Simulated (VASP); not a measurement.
# PaH2 (I4/mmm) in VASP: further runs, part 3 of 3

VASP 6.6.1. Earlier steps stand in the parts before.

## Step 4: Single point, PBE, collinear spin

The input, INCAR:

```
PREC     = Accurate       # precision mode
ENCUT    = 520            # plane-wave cutoff, eV
EDIFF    = 1E-6           # SCF threshold, eV
ISMEAR   = 0              # smearing method
SIGMA    = 0.05           # smearing width, eV
LREAL    = F              # projectors in reciprocal space
LASPH    = T              # aspherical terms in the spheres
NELM     = 150            # most SCF steps
ALGO     = Fast           # electronic algorithm
ISIF     = 2              # what is computed and relaxed
LWAVE    = F              # write WAVECAR
LCHARG   = F              # write CHGCAR
ISPIN    = 2              # spin polarisation
MAGMOM   = 0.05 0.05 0 0 0 0 # initial moments
LORBIT   = 11             # projections on sites
LMAXMIX  = 6              # l up to which the mixer works
GGA      = PE             # functional
NBANDS   = 28             # bands
```

The input, KPOINTS:

```
Automatic mesh
0
Gamma
  7 7 7
```

The input, POSCAR:

```
PaH2
1.0
   -2.0155813362      2.0155813362      2.0720459644
    2.0155813362     -2.0155813362      2.0720459644
    4.0311626723      4.0311626723     -4.1440919288
Pa H
2 4
Direct
    0.0000000000      0.0000000000      0.0000000000
    0.0000000000      0.0000000000      0.5000000000
    0.7500000000      0.2500000000      0.2500000000
    0.2500000000      0.7500000000      0.2500000000
    0.7500000000      0.2500000000      0.7500000000
    0.2500000000      0.7500000000      0.7500000000
```

Potentials or basis: VASP PAW PBE potentials, release 64 (Pa, H).

Run with:

```
$ cat potpaw_PBE.64/Pa/POTCAR potpaw_PBE.64/H/POTCAR > POTCAR
$ mpirun -np 1 vasp_std > vasp.out
```

OUTCAR:

```text
PREC = Accurate
   ENCUT = 520
   EDIFF = 1E-6
   ISMEAR = 0
   LREAL = F
   LASPH = T
   NELM = 150
   ISIF = 2
   ISPIN = 2
   LORBIT = 11
   GGA = PE

 ion  position               nearest neighbor table
   1  0.000  0.000  0.000-   3 2.27   4 2.27   3 2.27   4 2.27   5 2.27   6 2.27   5 2.27   6 2.27
                             2 3.52   2 3.52   2 3.52   2 3.52
   2  0.000  0.000  0.500-   5 2.27   6 2.27   3 2.27   4 2.27   5 2.27   6 2.27   3 2.27   4 2.27
                             1 3.52   1 3.52   1 3.52   1 3.52
   3  0.750  0.250  0.250-   2 2.27   1 2.27   2 2.27   1 2.27
   4  0.250  0.750  0.250-   2 2.27   1 2.27   2 2.27   1 2.27
   5  0.750  0.250  0.750-   1 2.27   1 2.27   2 2.27   2 2.27
   6  0.250  0.750  0.750-   1 2.27   1 2.27   2 2.27   2 2.27

  LATTYP: Found a base centered orthorhombic cell.
 ALAT       =     4.1440919288
 B/A-ratio  =     1.3756753039
 C/A-ratio  =     1.3756753038

  Lattice vectors:

 A1 = (  -2.0155813362,   2.0155813362,   2.0720459644)
 A2 = (   2.0155813362,  -2.0155813362,   2.0720459644)
 A3 = (   4.0311626723,   4.0311626723,   0.0000000000)

Analysis of symmetry for initial positions (statically):
=====================================================================
 Subroutine PRICEL returns following result:

  LATTYP: Found a body centered tetragonal cell.
 ALAT       =     4.0311626724
 C/A-ratio  =     1.0280140658
[... 12 lines left out ...]
 Subroutine GETGRP returns: Found  8 space group operations
 (whereof  8 operations were pure point group operations)
 out of a pool of  8 trial point group operations.

The static configuration has the point symmetry D_2h.

Analysis of symmetry for dynamics (positions and initial velocities):
=====================================================================
 Subroutine PRICEL returns following result:

  LATTYP: Found a body centered tetragonal cell.
 ALAT       =     4.0311626724
 C/A-ratio  =     1.0280140658
[... 12 lines left out ...]
 Subroutine GETGRP returns: Found  8 space group operations
 (whereof  8 operations were pure point group operations)
 out of a pool of  8 trial point group operations.

The dynamic configuration has the point symmetry D_2h.

Analysis of structural, dynamic, and magnetic symmetry:
=====================================================================
 Subroutine PRICEL returns following result:

  LATTYP: Found a body centered tetragonal cell.
 ALAT       =     4.0311626724
 C/A-ratio  =     1.0280140658
[... 12 lines left out ...]
 Subroutine GETGRP returns: Found  8 space group operations
 (whereof  8 operations were pure point group operations)
 out of a pool of  8 trial point group operations.

The overall configuration has the point symmetry D_2h.

 Subroutine INISYM returns: Found  8 space group operations
 (whereof  8 operations are pure point group operations),
 and found     2 'primitive' translations

----------------------------------------------------------------------------------------

                                     Primitive cell

  volume of cell :      33.6713

  direct lattice vectors                    reciprocal lattice vectors
    -2.015581336  2.015581336  2.072045964     0.000000000  0.248067389  0.241307388
     2.015581336 -2.015581336  2.072045964     0.248067389  0.000000000  0.241307388
     2.015581336  2.015581336 -2.072045964     0.248067389  0.248067389  0.000000000

  length of vectors
[... 97 lines left out ...]
   EMIN   =  10.00;   EMAX   =-10.00  energy-range for DOS
   EFERMI =   0.00;   METHOD = LEGACY
   ISMEAR =     0;   SIGMA  =   0.05  broadening in eV -4-tet -1-fermi 0-gaus
   EFERMI_NEDOS =   21; number of points for ismear=-14 and -15
   IALGO  =     68    algorithm
   IMIX   =      4    mixing-type and parameters
     AMIX     =   0.40;   BMIX     =  1.00
     AMIX_MAG =   1.60;   BMIX_MAG =  1.00
  volume/ion in A,a.u.               =      11.22        75.74
  Fermi-wavevector in a.u.,A,eV,Ry     =   1.250312  2.362748 21.269734  1.563281
  Thomas-Fermi vector in A             =   2.384313
   LORBIT       =     11    0 simple, 1 ext, 2 COOP (PROOUT), +10 PAW based schemes
   GGA     = PE    functional components
   LHFCALC =     F    Hartree Fock is set to
   AEXX    =    0.0000 exact exchange contribution
   IVDW    =     0    specifies the selected vdW correction
   LEPSILON=     F    determine dielectric tensor
   LRPA    =     F    only Hartree local field effects (RPA)
 spin polarized calculation
 RMM-DIIS sequential band-by-band and
 Gauss-broadening in eV      SIGMA  =   0.05
  energy-cutoff  :      520.00
  volume of cell :       67.34
 maximum number of plane-waves:      1849
 NGX is ok and might be reduce to    28
   NGX = 13   NGY = 13   NGZ = 27

 number of electron      30.0000000 magnetization       0.0001038

 Free energy of the ion-electron system (eV)
  ---------------------------------------------------
  ext. energy  EPLUGINS =         0.00000000
  ---------------------------------------------------
  free energy    TOTEN  =       -34.00393388 eV

  energy without entropy =      -33.99663580  energy(sigma->0) =      -34.00028484

 E-fermi :   9.9429     XC(G=0): -11.4275

 val. band max:        9.9372916727   @ k =   0.0000   0.0000   0.0000
 cond. band min:       9.9490337306   @ k =  -0.1429  -0.0000   0.1429
 fundamental gap:      0.0117420579
 Fermi energy:         9.9428532312

 spin component 1

 k-point     1 :       0.0000    0.0000    0.0000
  band No.  band energies     occupation
      1     -32.3305      1.00000
      2     -32.1616      1.00000
      3     -10.0736      1.00000
      4      -8.4021      1.00000
      5      -7.9977      1.00000
      6      -7.9297      1.00000
[... 709 lines left out ...]
     26      11.4208      0.00000
     27      11.5099      0.00000

 [... further k-points ...]

 spin component 2

 k-point     1 :       0.0000    0.0000    0.0000
  band No.  band energies     occupation
      1     -32.3305      1.00000
      2     -32.1616      1.00000
      3     -10.0736      1.00000
      4      -8.4021      1.00000
      5      -7.9976      1.00000
      6      -7.9297      1.00000
[... 709 lines left out ...]
     26      11.4208      0.00000
     27      11.5100      0.00000

 [... further k-points ...]

 [bands above 27 left out]

------------------------ aborting loop because EDIFF is reached ----------------------------------------

  FORCE on cell =-STRESS in cart. coord.  units (eV):
  Direction    XX          YY          ZZ          XY          YZ          ZX
  --------------------------------------------------------------------------------------
  -------------------------------------------------------------------------------------
  Total       -0.1748011     -0.1748011      0.0475130      0.0193458     -0.0000000      0.0000000
  in kB       -4.1587681     -4.1587681      1.1304023      0.4602652     -0.0000000      0.0000000
  external PRESSURE =      -2.3957113 kB  Pullay stress =       0.0000000 kB

 VOLUME and BASIS-vectors are now :
 -----------------------------------------------------------------------------
  energy-cutoff  :      520.00
  volume of cell :       67.34
      direct lattice vectors                 reciprocal lattice vectors
    -2.015581336  2.015581336  2.072045964     0.000000000  0.248067389  0.241307388
     2.015581336 -2.015581336  2.072045964     0.248067389  0.000000000  0.241307388
     4.031162672  4.031162672 -4.144091929     0.124033695  0.124033695  0.000000000

 POSITION                                       TOTAL-FORCE (eV/Angst)
 -----------------------------------------------------------------------------------
      0.00000      0.00000      0.00000        -0.000000      0.000000     -0.000000
      2.01558      2.01558     -2.07205        -0.000000      0.000000     -0.000000
     -0.00000      2.01558      1.03602         0.000000     -0.000000     -0.000000
      2.01558     -0.00000      1.03602        -0.000000     -0.000000      0.000000
      2.01558      4.03116     -1.03602         0.000000     -0.000000      0.000000
      4.03116      2.01558     -1.03602         0.000000      0.000000     -0.000000
 -----------------------------------------------------------------------------------
    total drift:                               -0.000000      0.000000     -0.000000

  FREE ENERGIE OF THE ION-ELECTRON SYSTEM (eV)
  ---------------------------------------------------
  free  energy   TOTEN  =       -34.0039338830 eV

  energy  without entropy=      -33.9966358018  energy(sigma->0) =      -34.00028484

 total charge

# of ion       s       p       d       f       tot
--------------------------------------------------
    1        2.164   5.909   1.367   1.250  10.689
    2        2.164   5.909   1.367   1.250  10.689
    3        0.559   0.016   0.000   0.000   0.575
    4        0.559   0.016   0.000   0.000   0.575
    5        0.559   0.016   0.000   0.000   0.575
    6        0.559   0.016   0.000   0.000   0.575
--------------------------------------------------
tot          6.564  11.882   2.733   2.499  23.679

 magnetization (x)

# of ion       s       p       d       f       tot
--------------------------------------------------
    1        0.000   0.000   0.000   0.000   0.000
    2        0.000   0.000   0.000   0.000   0.000
    3       -0.000   0.000   0.000   0.000  -0.000
    4       -0.000   0.000   0.000   0.000  -0.000
    5       -0.000   0.000   0.000   0.000  -0.000
    6       -0.000   0.000   0.000   0.000  -0.000
--------------------------------------------------
tot          0.000   0.000   0.000   0.000   0.000
```

It took 9.5 min on 1 thread of Intel Xeon Platinum 8488C (Sapphire Rapids), shared host; peak memory 0.36 GiB.

What came out:

- Free energy: -34.0039 eV
- Pressure: -0.2 GPa
- Band gap on the k mesh: zero (filled and empty bands overlap)
- Net moment: 0.00 μB per cell
- Valence electrons inside the program's atomic spheres: Pa 10.69; H 0.57

Caveat: spin-orbit coupling is left out, which moves the levels of the heavy elements.

## Step 5: Overview

```tsv
cell	k mesh	gap on the mesh (eV)	pressure (GPa)	moment (μB)
a = 3.750 Å, angles 115.4, 115.4, 98.1°, 3 atoms, atomic positions A	6 × 6 × 6	none	-7.6	1.18
a = 3.519 Å, angles 110.2, 110.2, 108.1°, 3 atoms, atomic positions A	12 × 12 × 12	none	0.1	0.00
a = 3.524, b = 3.524, c = 7.048 Å, angles 110.2, 110.2, 108.0°, 6 atoms, atomic positions B	7 × 7 × 7	none	-0.2	0.00
```

Alike in all rows: task single point; level PBE; potentials or basis VASP PAW PBE potentials, release 64 (Pa, H); spin collinear; cutoff (eV) 520; smearing gaussian 0.05 eV.

Caveats: spin-orbit coupling is left out, which moves the levels of the heavy elements; the cell stands under tension (at least some runs).

Total energies depend on the potentials used, so only differences within one code and one set of settings carry meaning.
